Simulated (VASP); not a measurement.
# Al in VASP: settings compared, part 2 of 2

VASP 6.6.1.

## 3. Single point, PBEsol-based screened hybrid with 25 % exact exchange

This run uses another cell than the first one, of 16.19 Å³/atom.

Input file POSCAR:

```
Al
1.0
    0.0008465970      2.0384347228      1.9932921498
    1.9931137825      0.0012619577      1.9931232591
    1.9931687539      2.0389126404      0.0009700008
Al
1
Direct
    0.0000000000      0.0000000000      0.0000000000
```

Input file INCAR.step1:

```
PREC     = Accurate       # precision mode
ENCUT    = 520            # plane-wave cutoff, eV
EDIFF    = 1E-5           # SCF threshold, eV
ISMEAR   = -1             # smearing method
SIGMA    = 0.05           # smearing width, eV
LREAL    = F              # projectors in reciprocal space
LASPH    = T              # aspherical terms in the spheres
NELM     = 80             # most SCF steps
ALGO     = Normal         # electronic algorithm
ISIF     = 2              # what is computed and relaxed
LWAVE    = T              # write WAVECAR
LCHARG   = F              # write CHGCAR
GGA      = PE             # functional
NBANDS   = 8              # bands
```

Input file INCAR.step2:

```
PREC     = Accurate       # precision mode
ENCUT    = 520            # plane-wave cutoff, eV
EDIFF    = 1E-6           # SCF threshold, eV
ISMEAR   = -1             # smearing method
SIGMA    = 0.05           # smearing width, eV
LREAL    = F              # projectors in reciprocal space
LASPH    = T              # aspherical terms in the spheres
NELM     = 80             # most SCF steps
ALGO     = Normal         # electronic algorithm
ISIF     = 2              # what is computed and relaxed
LWAVE    = F              # write WAVECAR
LCHARG   = F              # write CHGCAR
GGA      = PS             # functional
LHFCALC  = T              # exact exchange
AEXX     = 0.25           # exact-exchange fraction
HFSCREEN = 0.207          # screening, 1/A
PRECFOCK = Normal       
ISTART   = 1            
NBANDS   = 8              # bands
```

Input file KPOINTS:

```
regular mesh
0
Gamma
  6 6 6
```

Potentials or basis: VASP PAW PBE potentials, release 64 (Al).

On the command line:

```console
$ cat potpaw_PBE.64/Al/POTCAR > POTCAR
$ cp INCAR.step1 INCAR
$ mpirun -np 1 vasp_std > vasp.out
$ cp INCAR.step2 INCAR
$ mpirun -np 1 vasp_std > vasp.out
```

OUTCAR:

```text
PREC = Accurate
   ENCUT = 520
   EDIFF = 1E-6
   ISMEAR = -1
   LREAL = F
   LASPH = T
   NELM = 80
   ISIF = 2
   GGA = PS
   LHFCALC = T
   AEXX = 0.25
   HFSCREEN = 0.207
   PRECFOCK = Normal
   ISTART = 1

 ion  position               nearest neighbor table
   1  0.000  0.000  0.000-

  LATTYP: Found a triclinic cell.
 ALAT       =     2.8510402365
 B/A-ratio  =     1.3978917284
 C/A-ratio  =     0.9994321407
 COS(alpha) =     0.0000610415
 COS(beta)  =     0.5110030070
 COS(gamma) =     0.6992862560

  Lattice vectors:

 A1 = (  -0.0008465970,  -2.0384347228,  -1.9932921498)
 A2 = (  -0.0007916256,  -0.0007840401,  -3.9854454081)
 A3 = (   1.9922671855,  -2.0371727651,  -0.0001688907)

Analysis of symmetry for initial positions (statically):
=====================================================================
 Subroutine PRICEL returns:
 Original cell was already a primitive cell.

 Routine SETGRP: Setting up the symmetry group for a
 triclinic supercell.

 Subroutine GETGRP returns: Found  2 space group operations
 (whereof  2 operations were pure point group operations)
 out of a pool of  2 trial point group operations.

The static configuration has the point symmetry S_2 .

Analysis of symmetry for dynamics (positions and initial velocities):
=====================================================================
 Subroutine PRICEL returns:
 Original cell was already a primitive cell.

 Routine SETGRP: Setting up the symmetry group for a
 triclinic supercell.

 Subroutine GETGRP returns: Found  2 space group operations
 (whereof  2 operations were pure point group operations)
 out of a pool of  2 trial point group operations.

The dynamic configuration has the point symmetry S_2 .

 Subroutine INISYM returns: Found  2 space group operations
 (whereof  2 operations are pure point group operations),
 and found     1 'primitive' translations

----------------------------------------------------------------------------------------

                                     Primitive cell

  volume of cell :      16.1859

  direct lattice vectors                    reciprocal lattice vectors
     0.000846597  2.038434723  1.993292150    -0.251071112  0.245318852  0.250914594
     1.993113783  0.001261958  1.993123259     0.250970302 -0.245459044  0.250911422
     1.993168754  2.038912640  0.000970001     0.250856927  0.245348075 -0.251011078

  length of vectors
     2.851040237  2.818695526  2.851295737     0.431481374  0.431500610  0.431429527

  position of ions in fractional coordinates (direct lattice)
     0.000000000  0.000000000  0.000000000

  ion indices of the primitive-cell ions
   primitive index   ion index
                 1           1

----------------------------------------------------------------------------------------

 KPOINTS: regular mesh
[... 27 lines left out ...]
  0.333333  0.000000  0.000000      2.000000
  0.500000  0.000000  0.000000      1.000000
  0.000000  0.166667  0.000000      2.000000
  0.166667  0.166667 -0.000000      2.000000
[... 16 lines left out ...]
  0.333333  0.000000  0.166667      2.000000
  0.500000 -0.000000  0.166667      2.000000
 [... further k-points ...]
   k-points           NKPTS =    112   k-points in BZ     NKDIM =    216   number of bands    NBANDS=      8
   number of dos      NEDOS =    301   number of ions     NIONS =      1
   total plane-waves  NPLWV =  13824
   dimension x,y,z NGX =    24 NGY =   24 NGZ =   24
   dimension x,y,z NGXF=    48 NGYF=   48 NGZF=   48
   ions per type =               1
   NGX,Y,Z   is equivalent  to a cutoff of  13.99, 14.16, 13.99 a.u.
   NGXF,Y,Z  is equivalent  to a cutoff of  27.99, 28.31, 27.99 a.u.
 SYSTEM =  unknown system
   PREC   = accura    normal or accurate (medium, high low for compatibility)
   ISTART =      1    job   : 0-new  1-cont  2-samecut
   ICHARG =      0    charge: 1-file 2-atom 10-const
   ISPIN  =      1    spin polarized calculation?
   LNONCOLLINEAR =      F non collinear calculations
   LSORBIT =      F    spin-orbit coupling
   LASPH  =      T    aspherical Exc in radial PAW
   ENCUT  =  520.0 eV  38.22 Ry    6.18 a.u.   5.30  5.24  5.30*2*pi/ulx,y,z
   NELM   =     80;   NELMIN=  2; NELMDL=  0     # of ELM steps
   EDIFF  = 0.1E-05   stopping-criterion for ELM
   LREAL  =      F    real-space projection
   EDIFFG = 0.1E-04   stopping-criterion for IOM
   NSW    =      0    number of steps for IOM
   IBRION =     -1    ionic relax: 0-MD 1-quasi-New 2-CG
   NFREE  =      0    steps in history (QN), initial steepest desc. (CG)
   ISIF   =      2    stress and relaxation
   ISYM   =      3    0-nonsym 1-usesym 2-fastsym
   POTIM  = 0.5000    time-step for ionic-motion
   TEBEG  =    0.0;   TEEND  =   0.0 temperature during run
   PSTRESS=    0.0 pullay stress
   NELECT =       3.0000    total number of electrons
   NUPDOWN=      -1.0000    fix difference up-down
   EMIN   =  10.00;   EMAX   =-10.00  energy-range for DOS
   EFERMI =   0.00;   METHOD = LEGACY
   ISMEAR =    -1;   SIGMA  =   0.05  broadening in eV -4-tet -1-fermi 0-gaus
   EFERMI_NEDOS =   21; number of points for ismear=-14 and -15
   IALGO  =     38    algorithm
   IMIX   =      1    mixing-type and parameters
     AMIX     =   0.40;   BMIX     =  1.00
     AMIX_MAG =   1.60;   BMIX_MAG =  1.00
  volume/ion in A,a.u.               =      16.19       109.23
  Fermi-wavevector in a.u.,A,eV,Ry     =   0.933405  1.763879 11.853997  0.871244
  Thomas-Fermi vector in A             =   2.060103
   LORBIT       =      0    0 simple, 1 ext, 2 COOP (PROOUT), +10 PAW based schemes
   GGA     = PS    functional components
   LHFCALC =     T    Hartree Fock is set to
   PRECFOCK=normal    Normal, Fast or Accurate (Low or Medium for compatibility)
   ENCUT4O =  -1.0   cutoff for four orbital integrals eV
   NKREDX  =     1    reduce k-point grid by
   NKREDY  =     1    reduce k-point grid by
   NKREDZ  =     1    reduce k-point grid by
   AEXX    =    0.2500 exact exchange contribution
   HFSCREEN=    0.2070 screening length (either q_TF or 0.3 A-1)
   HFSCREENC=   0.2070 screening length for correlation (either q_TF or 0.3 A-1)
   ENCUTFOCK=  -1.0 apply spherical cutoff to Coloumb kernel
   IVDW    =     0    specifies the selected vdW correction
   LEPSILON=     F    determine dielectric tensor
   LRPA    =     F    only Hartree local field effects (RPA)
 non-spin polarized calculation
  energy-cutoff  :      520.00
  volume of cell :       16.19
 maximum number of plane-waves:       452
 NGX is ok and might be reduce to    24

 number of electron       3.0000000 magnetization

 Free energy of the ion-electron system (eV)
  ---------------------------------------------------
  ext. energy  EPLUGINS =         0.00000000
  ---------------------------------------------------
  free energy    TOTEN  =        -4.39919431 eV

  energy without entropy =       -4.39759082  energy(sigma->0) =       -4.39839256

 E-fermi :   8.6353     XC(G=0):  -8.5155

 val. band max:        8.3439637104   @ k =  -0.3333  -0.0000   0.3333
 cond. band min:       8.7233256013   @ k =   0.3333   0.3333   0.3333
 fundamental gap:      0.3793618909
 Fermi energy:         8.6352580306

 k-point     1 :       0.0000    0.0000    0.0000
  band No.  band energies     occupation
      1      -4.6927      2.00000
      2      21.7961      0.00000
      3      22.0304      0.00000
      4      22.0433      0.00000
      5      23.5811      0.00000
      6      23.5991      0.00000
      7      23.6582      0.00000
      8      25.7608      0.00000
[... 243 lines left out ...]
 k-point    24 :       0.5000   -0.0000    0.1667
  band No.  band energies     occupation
      1       1.9955      2.00000
      2       5.5714      2.00000
      3      14.6765      0.00000
      4      17.5635      0.00000
      5      19.3554      0.00000
      6      25.7586      0.00000
      7      28.1602      0.00000
      8      29.6495      0.00000

 [... further k-points ...]

------------------------ aborting loop because EDIFF is reached ----------------------------------------

  FORCE on cell =-STRESS in cart. coord.  units (eV):
  Direction    XX          YY          ZZ          XY          YZ          ZX
  --------------------------------------------------------------------------------------
  -------------------------------------------------------------------------------------
  Total        0.0090665      0.0150648      0.0090008     -0.0026473     -0.0016634     -0.0005286
  in kB        0.8974608      1.4912071      0.8909570     -0.2620420     -0.1646531     -0.0523259
  external PRESSURE =       1.0932083 kB  Pullay stress =       0.0000000 kB

 VOLUME and BASIS-vectors are now :
 -----------------------------------------------------------------------------
  energy-cutoff  :      520.00
  volume of cell :       16.19
      direct lattice vectors                 reciprocal lattice vectors
     0.000846597  2.038434723  1.993292150    -0.251071112  0.245318852  0.250914594
     1.993113783  0.001261958  1.993123259     0.250970302 -0.245459044  0.250911422
     1.993168754  2.038912640  0.000970001     0.250856927  0.245348075 -0.251011078

 POSITION                                       TOTAL-FORCE (eV/Angst)
 -----------------------------------------------------------------------------------
      0.00000      0.00000      0.00000         0.000000      0.000000     -0.000000
 -----------------------------------------------------------------------------------
    total drift:                               -0.000000      0.000000     -0.000000

  FREE ENERGIE OF THE ION-ELECTRON SYSTEM (eV)
  ---------------------------------------------------
  free  energy   TOTEN  =        -4.3991943054 eV

  energy  without entropy=       -4.3975908157  energy(sigma->0) =       -4.39839256
```

Wall time 4.4 min (1 thread of Intel Xeon Platinum 8488C (Sapphire Rapids), shared host); peak memory 0.24 GiB.

Results:

```
Free energy            : -4.3992 eV
Pressure               : 0.1 GPa
Band gap on the k mesh : zero (an odd number of electrons rules out a gap without spin polarisation)
```

Caveat: the k points lie up to 0.45 Å⁻¹ apart, too coarse for converged energies and pressures of a metal; the PAW data sets were made with another functional, which shifts forces and pressure a little.

The gap in the log of VASP goes by the Fermi energy; the results here count the filled bands.